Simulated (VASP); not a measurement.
A run of VASP 6.6.1:

Contents of INCAR:

```
SYSTEM = Mg
PREC = Accurate
ENCUT = 600
EDIFF = 1E-6
ISMEAR = 1
SIGMA = 0.05
LREAL = .FALSE.
LASPH = .TRUE.
NELM = 120
ALGO = Normal
ISIF = 2
LWAVE = .FALSE.
LCHARG = .FALSE.
GGA = PE
NBANDS = 9
GGA_COMPAT = .FALSE.
```

File KPOINTS:

```
regular mesh
0
G
  9 9 5
  0 0 0
```

POSCAR

```
Mg
1.0
    3.1894127922      0.0000000000      0.0000000000
   -1.5947063961      2.7621125012      0.0000000000
    0.0000000000      0.0000000000      5.1971929677
Mg
2
Direct
    0.3333333333      0.6666666667      0.2500000000
    0.6666666667      0.3333333333      0.7500000000
```

Potentials or basis: VASP PAW PBE potentials, release 64 (Mg).

The run is started by

```sh
$ cat potpaw_PBE.64/Mg/POTCAR > POTCAR
$ mpirun -np 1 vasp_std > vasp.out
```

Hardware: 1 thread of Intel Xeon 8481C, with other jobs on the host.

**Question.** Estimate the wall time of this run.

**Answer.** Run time: 14 s on 1 thread of Intel Xeon 8481C, with other jobs on the host, peak memory 0.17 GiB. Counts: scf iterations 10, k points 36.
